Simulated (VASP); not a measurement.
# HgRuPt3 (P4mm) in VASP: single point with PBE

Aim: the single point of HgRuPt3 with PBE.

Everything below comes from runs of VASP 6.6.1. Logs are shortened: lines on timing, memory, paths and dates and some standing lists are left out, and cuts for length are marked.

### 1 The cell of the first run

The structure is tetragonal, space group P4mm (No. 99). Conventional cell: a = 4.141 Å, b = 4.141 Å, c = 4.193 Å, α = 90.00°, β = 90.00°, γ = 90.00°. Hg (site symmetry 4mm) has 6 Pt at 1.93 to 2.26 Å within 2.6 Å. Within 3.8 Å of Ru (site symmetry 4mm) lie 12 Pt at 2.90 to 2.99 Å and 8 Hg at 3.57 to 3.64 Å. Pt (site symmetry 4mm) has 2 Hg at 1.93 to 2.26 Å within 2.6 Å. Within 2.7 Å of Pt (site symmetry 2mm) lie 2 Hg at 2.07 Å.

### 2 Single point, PBE

File INCAR:

```
ALGO     = Normal         # electronic algorithm
EDIFF    = 1E-6           # SCF threshold, eV
ENCUT    = 500            # plane-wave cutoff, eV
GGA      = PE             # functional
GGA_COMPAT= F            
ISIF     = 2              # what is computed and relaxed
ISMEAR   = 0              # smearing method
LASPH    = T              # aspherical terms in the spheres
LCHARG   = F              # write CHGCAR
LREAL    = F              # projectors in reciprocal space
LWAVE    = F              # write WAVECAR
NBANDS   = 36             # bands
NELM     = 120            # most SCF steps
PREC     = Accurate       # precision mode
SIGMA    = 0.1            # smearing width, eV
```

File KPOINTS:

```
k-points
0
Gamma
  4 4 4
```

File POSCAR:

```
HgRuPt3
1.0
    4.1412595901      0.0000000000      0.0000000000
    0.0000000000      4.1412595901      0.0000000000
    0.0000000000      0.0000000000      4.1931550737
Hg Ru Pt
1 1 3
Direct
    0.5000000000      0.5000000000      0.5150000000
    0.0000000000      0.0000000000      0.0000000000
    0.5000000000      0.5000000000      0.9750000000
    0.0000000000      0.5000000000      0.4850000000
    0.5000000000      0.0000000000      0.4850000000
```

Potentials or basis: VASP PAW PBE potentials, release 64 (Hg, Ru_pv, Pt).

Started as:

```sh
> cat potpaw_PBE.64/Hg/POTCAR potpaw_PBE.64/Ru_pv/POTCAR potpaw_PBE.64/Pt/POTCAR > POTCAR
> mpirun -np 1 vasp_std > vasp.out
```

OUTCAR:

```text
EDIFF = 1E-6
   ENCUT = 500
   GGA = PE
   ISIF = 2
   ISMEAR = 0
   LASPH = T
   LREAL = F
   NELM = 120
   PREC = Accurate

 ion  position               nearest neighbor table
   1  0.500  0.500  0.515-   3 1.93   4 2.07   5 2.07   5 2.07   4 2.07   3 2.26   2 3.57   2 3.57
                             2 3.57   2 3.57
   2  0.000  0.000  0.000-   4 2.90   5 2.90   4 2.90   5 2.90   3 2.93   3 2.93   3 2.93   3 2.93
                             4 2.99   5 2.99   5 2.99   4 2.99   1 3.57   1 3.57   1 3.57   1 3.57
   3  0.500  0.500  0.975-   1 1.93   1 2.26   4 2.92   5 2.92   5 2.92   4 2.92   2 2.93   2 2.93
                             2 2.93   2 2.93   4 2.98   5 2.98   4 2.98   5 2.98
   4  0.000  0.500  0.485-   1 2.07   1 2.07   2 2.90   2 2.90   3 2.92   3 2.92   5 2.93   5 2.93
                             5 2.93   5 2.93   3 2.98   3 2.98   2 2.99   2 2.99
   5  0.500  0.000  0.485-   1 2.07   1 2.07   2 2.90   2 2.90   3 2.92   3 2.92   4 2.93   4 2.93
                             4 2.93   4 2.93   3 2.98   3 2.98   2 2.99   2 2.99

  LATTYP: Found a simple tetragonal cell.
 ALAT       =     4.1412595901
 C/A-ratio  =     1.0125313283

  Lattice vectors:

 A1 = (   4.1412595901,   0.0000000000,   0.0000000000)
 A2 = (   0.0000000000,   4.1412595901,   0.0000000000)
 A3 = (   0.0000000000,   0.0000000000,   4.1931550737)

Analysis of symmetry for initial positions (statically):
=====================================================================
 Subroutine PRICEL returns:
 Original cell was already a primitive cell.

 Routine SETGRP: Setting up the symmetry group for a
 simple tetragonal supercell.

 Subroutine GETGRP returns: Found  8 space group operations
 (whereof  8 operations were pure point group operations)
 out of a pool of 16 trial point group operations.

The static configuration has the point symmetry C_4v.

Analysis of symmetry for dynamics (positions and initial velocities):
=====================================================================
 Subroutine PRICEL returns:
 Original cell was already a primitive cell.

 Routine SETGRP: Setting up the symmetry group for a
 simple tetragonal supercell.

 Subroutine GETGRP returns: Found  8 space group operations
 (whereof  8 operations were pure point group operations)
 out of a pool of 16 trial point group operations.

The dynamic configuration has the point symmetry C_4v.

 Subroutine INISYM returns: Found  8 space group operations
 (whereof  8 operations are pure point group operations),
 and found     1 'primitive' translations

----------------------------------------------------------------------------------------

                                     Primitive cell

  volume of cell :      71.9127

  direct lattice vectors                    reciprocal lattice vectors
     4.141259590  0.000000000  0.000000000     0.241472426  0.000000000  0.000000000
     0.000000000  4.141259590  0.000000000     0.000000000  0.241472426  0.000000000
     0.000000000  0.000000000  4.193155074     0.000000000  0.000000000  0.238483906

  length of vectors
     4.141259590  4.141259590  4.193155074     0.241472426  0.241472426  0.238483906

  position of ions in fractional coordinates (direct lattice)
     0.500000000  0.500000000  0.515000000
     0.000000000  0.000000000  0.000000000
     0.500000000  0.500000000  0.975000000
     0.000000000  0.500000000  0.485000000
     0.500000000  0.000000000  0.485000000

  ion indices of the primitive-cell ions
   primitive index   ion index
                 1           1
                 2           2
                 3           3
                 4           4
                 5           5

----------------------------------------------------------------------------------------

 KPOINTS: k-points

Automatic generation of k-mesh.
 Grid dimensions read from file:
 generate k-points for:    4    4    4

 Generating k-lattice:

  Cartesian coordinates                     Fractional coordinates (reciprocal lattice)
     0.060368107  0.000000000  0.000000000     0.250000000  0.000000000  0.000000000
     0.000000000  0.060368107  0.000000000     0.000000000  0.250000000  0.000000000
     0.000000000  0.000000000  0.059620976     0.000000000  0.000000000  0.250000000

  Length of vectors
     0.060368107  0.060368107  0.059620976

  Shift w.r.t. Gamma in fractional coordinates (k-lattice)
     0.000000000  0.000000000  0.000000000

 Subroutine IBZKPT returns following result:
 ===========================================

 Found     18 irreducible k-points:

 Following reciprocal coordinates:
            Coordinates               Weight
  0.000000  0.000000  0.000000      1.000000
  0.250000  0.000000  0.000000      4.000000
  0.500000  0.000000  0.000000      2.000000
  0.250000  0.250000  0.000000      4.000000
  0.500000  0.250000  0.000000      4.000000
  0.500000  0.500000  0.000000      1.000000
[... 10 lines left out ...]
  0.500000  0.250000  0.500000      4.000000
  0.500000  0.500000  0.500000      1.000000
   k-points           NKPTS =     18   k-points in BZ     NKDIM =     18   number of bands    NBANDS=     36
   number of dos      NEDOS =    301   number of ions     NIONS =      5
   total plane-waves  NPLWV =  28800
   dimension x,y,z NGX =    30 NGY =   30 NGZ =   32
   dimension x,y,z NGXF=    60 NGYF=   60 NGZF=   64
   ions per type =               1   1   3
   NGX,Y,Z   is equivalent  to a cutoff of  12.04, 12.04, 12.69 a.u.
   NGXF,Y,Z  is equivalent  to a cutoff of  24.09, 24.09, 25.37 a.u.
 SYSTEM =  unknown system
   PREC   = accura    normal or accurate (medium, high low for compatibility)
   ISTART =      0    job   : 0-new  1-cont  2-samecut
   ICHARG =      2    charge: 1-file 2-atom 10-const
   ISPIN  =      1    spin polarized calculation?
   LNONCOLLINEAR =      F non collinear calculations
   LSORBIT =      F    spin-orbit coupling
   LASPH  =      T    aspherical Exc in radial PAW
   ENCUT  =  500.0 eV  36.75 Ry    6.06 a.u.   7.55  7.55  7.65*2*pi/ulx,y,z
   NELM   =    120;   NELMIN=  2; NELMDL= -5     # of ELM steps
   EDIFF  = 0.1E-05   stopping-criterion for ELM
   LREAL  =      F    real-space projection
   EDIFFG = 0.1E-04   stopping-criterion for IOM
   NSW    =      0    number of steps for IOM
   IBRION =     -1    ionic relax: 0-MD 1-quasi-New 2-CG
   NFREE  =      0    steps in history (QN), initial steepest desc. (CG)
   ISIF   =      2    stress and relaxation
   ISYM   =      2    0-nonsym 1-usesym 2-fastsym
   POTIM  = 0.5000    time-step for ionic-motion
   TEBEG  =    0.0;   TEEND  =   0.0 temperature during run
   PSTRESS=    0.0 pullay stress
   NELECT =      56.0000    total number of electrons
   NUPDOWN=      -1.0000    fix difference up-down
   EMIN   =  10.00;   EMAX   =-10.00  energy-range for DOS
   EFERMI =   0.00;   METHOD = LEGACY
   ISMEAR =     0;   SIGMA  =   0.10  broadening in eV -4-tet -1-fermi 0-gaus
   EFERMI_NEDOS =   21; number of points for ismear=-14 and -15
   IALGO  =     38    algorithm
   IMIX   =      4    mixing-type and parameters
     AMIX     =   0.40;   BMIX     =  1.00
     AMIX_MAG =   1.60;   BMIX_MAG =  1.00
  volume/ion in A,a.u.               =      14.38        97.06
  Fermi-wavevector in a.u.,A,eV,Ry     =   1.506152  2.846215 30.864746  2.268495
  Thomas-Fermi vector in A             =   2.616907
   LORBIT       =      0    0 simple, 1 ext, 2 COOP (PROOUT), +10 PAW based schemes
   GGA     = PE    functional components
   LHFCALC =     F    Hartree Fock is set to
   AEXX    =    0.0000 exact exchange contribution
   IVDW    =     0    specifies the selected vdW correction
   LEPSILON=     F    determine dielectric tensor
   LRPA    =     F    only Hartree local field effects (RPA)
 non-spin polarized calculation
 Gauss-broadening in eV      SIGMA  =   0.10
  energy-cutoff  :      500.00
  volume of cell :       71.91
 maximum number of plane-waves:      1856
   NGX = 15   NGY = 15   NGZ = 15

 number of electron      55.9999994 magnetization

 Free energy of the ion-electron system (eV)
  ---------------------------------------------------
  ext. energy  EPLUGINS =         0.00000000
  ---------------------------------------------------
  free energy    TOTEN  =         0.54965295 eV

  energy without entropy =        0.60113528  energy(sigma->0) =        0.57539411

 E-fermi :  11.2156     XC(G=0): -13.5192

 val. band max:       11.2096757803   @ k =   0.0000   0.0000   0.0000
 cond. band min:      11.2274303180   @ k =   0.5000   0.2500   0.5000
 fundamental gap:      0.0177545377
 Fermi energy:        11.2155902106

 k-point     1 :       0.0000    0.0000    0.0000
  band No.  band energies     occupation
      1     -30.9792      2.00000
      2     -30.9586      2.00000
      3     -30.9586      2.00000
      4      -3.5624      2.00000
      5      -3.5193      2.00000
      6      -2.2543      2.00000
[... 28 lines left out ...]
     35      19.9060      0.00000
     36      20.3353      0.00000

 k-point     2 :       0.2500    0.0000    0.0000
  band No.  band energies     occupation
      1     -30.9795      2.00000
      2     -30.9612      2.00000
      3     -30.9589      2.00000
      4      -3.5236      2.00000
      5      -2.9732      2.00000
      6      -2.2314      2.00000
[... 28 lines left out ...]
     35      19.7180      0.00000
     36      19.7544      0.00000

 k-point     3 :       0.5000    0.0000    0.0000
  band No.  band energies     occupation
      1     -30.9797      2.00000
      2     -30.9637      2.00000
      3     -30.9592      2.00000
      4      -3.5149      2.00000
      5      -2.6710      2.00000
      6      -2.2044      2.00000
[... 28 lines left out ...]
     35      18.3245      0.00000
     36      19.3853      0.00000
[... 508 lines left out ...]
 k-point    17 :       0.5000    0.2500    0.5000
  band No.  band energies     occupation
      1     -30.9821      2.00000
      2     -30.9621      2.00000
      3     -30.9606      2.00000
      4      -1.9690      2.00000
      5      -0.9378      2.00000
      6      -0.8518      2.00000
[... 28 lines left out ...]
     35      16.6526      0.00000
     36      19.0964      0.00000

 k-point    18 :       0.5000    0.5000    0.5000
  band No.  band energies     occupation
      1     -30.9815      2.00000
      2     -30.9615      2.00000
      3     -30.9615      2.00000
      4      -0.5719      2.00000
      5      -0.5719      2.00000
      6      -0.2639      2.00000
[... 28 lines left out ...]
     35      14.5674      0.00000
     36      17.7677      0.00000

------------------------ aborting loop because EDIFF is reached ----------------------------------------

  FORCE on cell =-STRESS in cart. coord.  units (eV):
  Direction    XX          YY          ZZ          XY          YZ          ZX
  --------------------------------------------------------------------------------------
  -------------------------------------------------------------------------------------
  Total       79.3812928     79.3812928     83.6678743      0.0000000      0.0000000      0.0000000
  in kB     1768.5726999   1768.5726999   1864.0754397      0.0000000      0.0000000      0.0000000
  external PRESSURE =    1800.4069465 kB  Pullay stress =       0.0000000 kB

 VOLUME and BASIS-vectors are now :
 -----------------------------------------------------------------------------
  energy-cutoff  :      500.00
  volume of cell :       71.91
      direct lattice vectors                 reciprocal lattice vectors
     4.141259590  0.000000000  0.000000000     0.241472426  0.000000000  0.000000000
     0.000000000  4.141259590  0.000000000     0.000000000  0.241472426  0.000000000
     0.000000000  0.000000000  4.193155074     0.000000000  0.000000000  0.238483906

 POSITION                                       TOTAL-FORCE (eV/Angst)
 -----------------------------------------------------------------------------------
      2.07063      2.07063      2.15947         0.000000      0.000000    -17.043000
      0.00000      0.00000      0.00000         0.000000     -0.000000      0.019024
      2.07063      2.07063      4.08833         0.000000     -0.000000     23.597110
      0.00000      2.07063      2.03368         0.000000     -0.000000     -3.286567
      2.07063      0.00000      2.03368         0.000000     -0.000000     -3.286567
 -----------------------------------------------------------------------------------
    total drift:                                0.000000      0.000000     -0.000557

  FREE ENERGIE OF THE ION-ELECTRON SYSTEM (eV)
  ---------------------------------------------------
  free  energy   TOTEN  =         0.5496529451 eV

  energy  without entropy=        0.6011352823  energy(sigma->0) =        0.57539411
```

Run time: 34 s. Hardware: 1 thread of Intel Xeon (Emerald Rapids), shared host; peak memory 0.2 GiB.

What came out:

```yaml
Free_energy: 0.5497 eV
Pressure: 180.0 GPa
Largest_force: 23.597 eV/Å
Band_gap_on_the_k_mesh: zero (bands 28 and 29 overlap by 1.07 eV)
```

Forces on the atoms (eV/Å):
```
Hg    0.000   0.000 -17.043
Ru    0.000   0.000   0.019
Pt    0.000   0.000  23.597
Pt    0.000   0.000  -3.287
Pt    0.000   0.000  -3.287
```

Caveat: the k points lie up to 0.38 Å⁻¹ apart, too coarse for converged energies and pressures of a metal; spin-orbit coupling is left out, which moves the levels of the heavy elements; forces of over 1 eV/Å act on the atoms, so gaps and moduli don't describe the material at rest.
